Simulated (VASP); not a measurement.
# Ga3AsP2 (P3m1) in VASP: notebook

Runs on Ga3AsP2. Level: PBE. Tasks: single point.

Program: VASP 6.6.1. These are calculated values, not measurements. Logs are shortened: lines on timing, memory, paths and dates and some standing lists are left out, and cuts for length are marked.

**1. The cell of the first run**

The structure is trigonal, space group P3m1 (No. 156). Conventional cell: a = 3.906 Å, b = 3.906 Å, c = 9.562 Å, α = 90.00°, β = 90.00°, γ = 120.00°. Within 3.1 Å of P (site symmetry 3m) lie 4 Ga at 2.36 to 2.38 Å. P (site symmetry 3m) has 4 Ga at 2.36 to 2.38 Å within 3.1 Å. Within 3.2 Å of As (site symmetry 3m) lie 4 Ga at 2.41 to 2.45 Å. Within 3.1 Å of Ga (site symmetry 3m) lie 4 P at 2.36 to 2.38 Å. Ga (site symmetry 3m) has 3 P at 2.38 Å and 1 As at 2.45 Å within 3.1 Å. Within 3.1 Å of Ga (site symmetry 3m) lie 1 P at 2.36 Å and 3 As at 2.41 Å.

**2. Single point, PBE**

INCAR

```
ALGO = Normal
EDIFF = 1E-6
ENCUT = 520
GGA = PE
ISIF = 2
ISMEAR = 0
LASPH = T
LCHARG = T
LELF = T
LREAL = F
LVHAR = T
LWAVE = F
NBANDS = 36
NELM = 100
PREC = Accurate
SIGMA = 0.01
```

KPOINTS

```
k-points
0
Gamma
  2 2 2
```

POSCAR

```
Ga3AsP2
1.0
    3.9059637249      0.0000000000      0.0000000000
   -1.9529818624      3.3826638120      0.0000000000
    0.0000000000      0.0000000000      9.5621795807
P As Ga
2 1 3
Direct
    0.0000000000      0.0000000000      0.0030602822
    0.3333333333      0.6666666667      0.3305233904
    0.6666666667      0.3333333333      0.6663422598
    0.3333333333      0.6666666667      0.0832499795
    0.6666666667      0.3333333333      0.4103402508
    0.0000000000      0.0000000000      0.7564838373
```

Potentials or basis: VASP PAW PBE potentials, release 64 (P, As, Ga_d).

Run with:

```console
$ cat potpaw_PBE.64/P/POTCAR potpaw_PBE.64/As/POTCAR potpaw_PBE.64/Ga_d/POTCAR > POTCAR
$ mpirun -np 1 vasp_std > vasp.out
```

OUTCAR:

```text
EDIFF = 1E-6
   ENCUT = 520
   GGA = PE
   ISIF = 2
   ISMEAR = 0
   LASPH = T
   LREAL = F
   NELM = 100
   PREC = Accurate

 ion  position               nearest neighbor table
   1  0.000  0.000  0.003-   6 2.36   4 2.38   4 2.38   4 2.38
   2  0.333  0.667  0.331-   4 2.36   5 2.38   5 2.38   5 2.38
   3  0.667  0.333  0.666-   6 2.41   6 2.41   6 2.41   5 2.45
   4  0.333  0.667  0.083-   2 2.36   1 2.38   1 2.38   1 2.38
   5  0.667  0.333  0.410-   2 2.38   2 2.38   2 2.38   3 2.45
   6  0.000  0.000  0.756-   1 2.36   3 2.41   3 2.41   3 2.41

  LATTYP: Found a hexagonal cell.
 ALAT       =     3.9059637249
 C/A-ratio  =     2.4480973850

  Lattice vectors:

 A1 = (   3.9059637249,   0.0000000000,   0.0000000000)
 A2 = (  -1.9529818624,   3.3826638120,   0.0000000000)
 A3 = (   0.0000000000,   0.0000000000,   9.5621795807)

Analysis of symmetry for initial positions (statically):
=====================================================================
 Subroutine PRICEL returns:
 Original cell was already a primitive cell.

 Routine SETGRP: Setting up the symmetry group for a
 hexagonal supercell.

 Subroutine GETGRP returns: Found  6 space group operations
 (whereof  6 operations were pure point group operations)
 out of a pool of 24 trial point group operations.

The static configuration has the point symmetry C_3v.

Analysis of symmetry for dynamics (positions and initial velocities):
=====================================================================
 Subroutine PRICEL returns:
 Original cell was already a primitive cell.

 Routine SETGRP: Setting up the symmetry group for a
 hexagonal supercell.

 Subroutine GETGRP returns: Found  6 space group operations
 (whereof  6 operations were pure point group operations)
 out of a pool of 24 trial point group operations.

The dynamic configuration has the point symmetry C_3v.

 Subroutine INISYM returns: Found  6 space group operations
 (whereof  6 operations are pure point group operations),
 and found     1 'primitive' translations

----------------------------------------------------------------------------------------

                                     Primitive cell

  volume of cell :     126.3409

  direct lattice vectors                    reciprocal lattice vectors
     3.905963725  0.000000000  0.000000000     0.256018763  0.147812502  0.000000000
    -1.952981862  3.382663812  0.000000000     0.000000000  0.295625003  0.000000000
     0.000000000  0.000000000  9.562179581     0.000000000  0.000000000  0.104578668

  length of vectors
     3.905963725  3.905963725  9.562179581     0.295625003  0.295625003  0.104578668

  position of ions in fractional coordinates (direct lattice)
     0.000000000  0.000000000  0.003060282
     0.333333333  0.666666667  0.330523390
     0.666666667  0.333333333  0.666342260
     0.333333333  0.666666667  0.083249980
     0.666666667  0.333333333  0.410340251
     0.000000000  0.000000000  0.756483837

  ion indices of the primitive-cell ions
   primitive index   ion index
                 1           1
                 2           2
                 3           3
                 4           4
                 5           5
                 6           6

----------------------------------------------------------------------------------------

 KPOINTS: k-points

Automatic generation of k-mesh.
 Grid dimensions read from file:
 generate k-points for:    2    2    2

 Generating k-lattice:

  Cartesian coordinates                     Fractional coordinates (reciprocal lattice)
     0.128009381  0.073906251  0.000000000     0.500000000 -0.000000000  0.000000000
     0.000000000  0.147812502  0.000000000     0.000000000  0.500000000  0.000000000
     0.000000000  0.000000000  0.052289334     0.000000000  0.000000000  0.500000000

  Length of vectors
     0.147812502  0.147812502  0.052289334

  Shift w.r.t. Gamma in fractional coordinates (k-lattice)
     0.000000000  0.000000000  0.000000000

 Subroutine IBZKPT returns following result:
 ===========================================

 Found      4 irreducible k-points:

 Following reciprocal coordinates:
            Coordinates               Weight
  0.000000  0.000000  0.000000      1.000000
  0.500000  0.000000  0.000000      3.000000
  0.000000  0.000000  0.500000      1.000000
  0.500000  0.000000  0.500000      3.000000
   k-points           NKPTS =      4   k-points in BZ     NKDIM =      4   number of bands    NBANDS=     36
   number of dos      NEDOS =    301   number of ions     NIONS =      6
   total plane-waves  NPLWV =  64800
   dimension x,y,z NGX =    30 NGY =   30 NGZ =   72
   dimension x,y,z NGXF=    60 NGYF=   60 NGZF=  144
   ions per type =               2   1   3
   NGX,Y,Z   is equivalent  to a cutoff of  12.77, 12.77, 12.52 a.u.
   NGXF,Y,Z  is equivalent  to a cutoff of  25.54, 25.54, 25.04 a.u.
 SYSTEM =  unknown system
   PREC   = accura    normal or accurate (medium, high low for compatibility)
   ISTART =      0    job   : 0-new  1-cont  2-samecut
   ICHARG =      2    charge: 1-file 2-atom 10-const
   ISPIN  =      1    spin polarized calculation?
   LNONCOLLINEAR =      F non collinear calculations
   LSORBIT =      F    spin-orbit coupling
   LASPH  =      T    aspherical Exc in radial PAW
   ENCUT  =  520.0 eV  38.22 Ry    6.18 a.u.   7.26  7.26 17.78*2*pi/ulx,y,z
   NELM   =    100;   NELMIN=  2; NELMDL= -5     # of ELM steps
   EDIFF  = 0.1E-05   stopping-criterion for ELM
   LREAL  =      F    real-space projection
   EDIFFG = 0.1E-04   stopping-criterion for IOM
   NSW    =      0    number of steps for IOM
   IBRION =     -1    ionic relax: 0-MD 1-quasi-New 2-CG
   NFREE  =      0    steps in history (QN), initial steepest desc. (CG)
   ISIF   =      2    stress and relaxation
   ISYM   =      2    0-nonsym 1-usesym 2-fastsym
   POTIM  = 0.5000    time-step for ionic-motion
   TEBEG  =    0.0;   TEEND  =   0.0 temperature during run
   PSTRESS=    0.0 pullay stress
   NELECT =      54.0000    total number of electrons
   NUPDOWN=      -1.0000    fix difference up-down
   EMIN   =  10.00;   EMAX   =-10.00  energy-range for DOS
   EFERMI =   0.00;   METHOD = LEGACY
   ISMEAR =     0;   SIGMA  =   0.01  broadening in eV -4-tet -1-fermi 0-gaus
   EFERMI_NEDOS =   21; number of points for ismear=-14 and -15
   IALGO  =     38    algorithm
   IMIX   =      4    mixing-type and parameters
     AMIX     =   0.40;   BMIX     =  1.00
     AMIX_MAG =   1.60;   BMIX_MAG =  1.00
  volume/ion in A,a.u.               =      21.06       142.10
  Fermi-wavevector in a.u.,A,eV,Ry     =   1.233175  2.330363 20.690665  1.520721
  Thomas-Fermi vector in A             =   2.367916
   LORBIT       =      0    0 simple, 1 ext, 2 COOP (PROOUT), +10 PAW based schemes
   GGA     = PE    functional components
   LHFCALC =     F    Hartree Fock is set to
   AEXX    =    0.0000 exact exchange contribution
   IVDW    =     0    specifies the selected vdW correction
   LEPSILON=     F    determine dielectric tensor
   LRPA    =     F    only Hartree local field effects (RPA)
 non-spin polarized calculation
 Gauss-broadening in eV      SIGMA  =   0.01
  energy-cutoff  :      520.00
  volume of cell :      126.34
 maximum number of plane-waves:      3456
 NGX is ok and might be reduce to    30
   NGX = 15   NGY = 15   NGZ = 35

 number of electron      54.0000027 magnetization

 Free energy of the ion-electron system (eV)
  ---------------------------------------------------
  ext. energy  EPLUGINS =         0.00000000
  ---------------------------------------------------
  free energy    TOTEN  =       -23.07576651 eV

  energy without entropy =      -23.07576651  energy(sigma->0) =      -23.07576651

 E-fermi :   4.7120     XC(G=0):  -9.6453

 val. band max:        4.6642521086   @ k =   0.0000   0.0000   0.0000
 cond. band min:       5.8183555677   @ k =   0.0000   0.0000   0.5000
 fundamental gap:      1.1541034591
 Fermi energy:         4.7120459128

 k-point     1 :       0.0000    0.0000    0.0000
  band No.  band energies     occupation
      1     -10.3907      2.00000
      2     -10.3524      2.00000
      3     -10.3042      2.00000
      4     -10.3042      2.00000
      5     -10.2736      2.00000
      6     -10.2736      2.00000
[... 28 lines left out ...]
     35       9.0339      0.00000
     36       9.4447      0.00000

 k-point     2 :       0.5000    0.0000    0.0000
  band No.  band energies     occupation
      1     -10.4073      2.00000
      2     -10.3586      2.00000
      3     -10.3481      2.00000
      4     -10.2884      2.00000
      5     -10.2803      2.00000
      6     -10.2597      2.00000
[... 28 lines left out ...]
     35      10.4319      0.00000
     36      11.6815      0.00000

 k-point     3 :       0.0000    0.0000    0.5000
  band No.  band energies     occupation
      1     -10.3932      2.00000
      2     -10.3484      2.00000
      3     -10.3036      2.00000
      4     -10.3036      2.00000
      5     -10.2740      2.00000
      6     -10.2740      2.00000
[... 28 lines left out ...]
     35       9.2739      0.00000
     36       9.2911      0.00000

 k-point     4 :       0.5000    0.0000    0.5000
  band No.  band energies     occupation
      1     -10.4053      2.00000
      2     -10.3613      2.00000
      3     -10.3496      2.00000
      4     -10.2893      2.00000
      5     -10.2786      2.00000
      6     -10.2591      2.00000
[... 28 lines left out ...]
     35      12.3226      0.00000
     36      12.3914      0.00000

------------------------ aborting loop because EDIFF is reached ----------------------------------------

  FORCE on cell =-STRESS in cart. coord.  units (eV):
  Direction    XX          YY          ZZ          XY          YZ          ZX
  --------------------------------------------------------------------------------------
  -------------------------------------------------------------------------------------
  Total        7.2869202      7.2869202     -0.2564262      0.0000000      0.0000000     -0.0000000
  in kB       92.4082315     92.4082315     -3.2518384      0.0000000      0.0000000     -0.0000000
  external PRESSURE =      60.5215415 kB  Pullay stress =       0.0000000 kB

 VOLUME and BASIS-vectors are now :
 -----------------------------------------------------------------------------
  energy-cutoff  :      520.00
  volume of cell :      126.34
      direct lattice vectors                 reciprocal lattice vectors
     3.905963725  0.000000000  0.000000000     0.256018763  0.147812502  0.000000000
    -1.952981862  3.382663812  0.000000000     0.000000000  0.295625003  0.000000000
     0.000000000  0.000000000  9.562179581     0.000000000  0.000000000  0.104578668

 POSITION                                       TOTAL-FORCE (eV/Angst)
 -----------------------------------------------------------------------------------
      0.00000      0.00000      0.02926         0.000000     -0.000000     -0.237103
     -0.00000      2.25511      3.16052         0.000000      0.000000     -0.273367
      1.95298      1.12755      6.37168         0.000000      0.000000     -0.289666
     -0.00000      2.25511      0.79605         0.000000      0.000000      0.252186
      1.95298      1.12755      3.92375        -0.000000     -0.000000      0.219778
      0.00000      0.00000      7.23363         0.000000      0.000000      0.328171
 -----------------------------------------------------------------------------------
    total drift:                               -0.000005      0.000002     -0.000605

  FREE ENERGIE OF THE ION-ELECTRON SYSTEM (eV)
  ---------------------------------------------------
  free  energy   TOTEN  =       -23.0757665118 eV

  energy  without entropy=      -23.0757665118  energy(sigma->0) =      -23.07576651
```

Wall time 17 s (1 thread of AMD EPYC 9R45 (Zen 5), shared host); peak memory 0.21 GiB.

Results:

```
Free energy            : -23.0758 eV
Pressure               : 6.1 GPa
Largest force          : 0.328 eV/Å
Band gap on the k mesh : 1.15 eV (least direct gap 1.18 eV)
```

Forces in eV/Å, atoms in the order of the input:
```
P    0.000  0.000 -0.237
P    0.000  0.000 -0.273
As   0.000  0.000 -0.290
Ga   0.000  0.000  0.252
Ga   0.000  0.000  0.220
Ga   0.000  0.000  0.328
```

Stress tensor (GPa, compression positive):
```
 9.24  0.00  0.00
 0.00  9.24  0.00
 0.00  0.00 -0.33
```

Levels at points of the mesh, in eV from the valence-band top:
```tsv
k point	band 24	band 25	band 26	band 27	band 28	band 29	band 30	band 31
(0.00, 0.00, 0.00)	-0.94	-0.12	0.00	0.00	1.18	1.27	1.60	3.58
(0.50, 0.00, 0.00)	-2.79	-2.64	-1.91	-1.59	1.37	1.56	2.30	2.56
(0.00, 0.00, 0.50)	-0.69	-0.69	-0.21	-0.21	1.15	1.76	2.10	4.02
(0.50, 0.00, 0.50)	-2.68	-2.41	-1.25	-1.22	1.26	1.62	1.94	3.30
```

Caveat: the k points lie up to 0.93 Å⁻¹ apart. A k mesh can miss the band edges.

(Continued in part 2 of 2.)
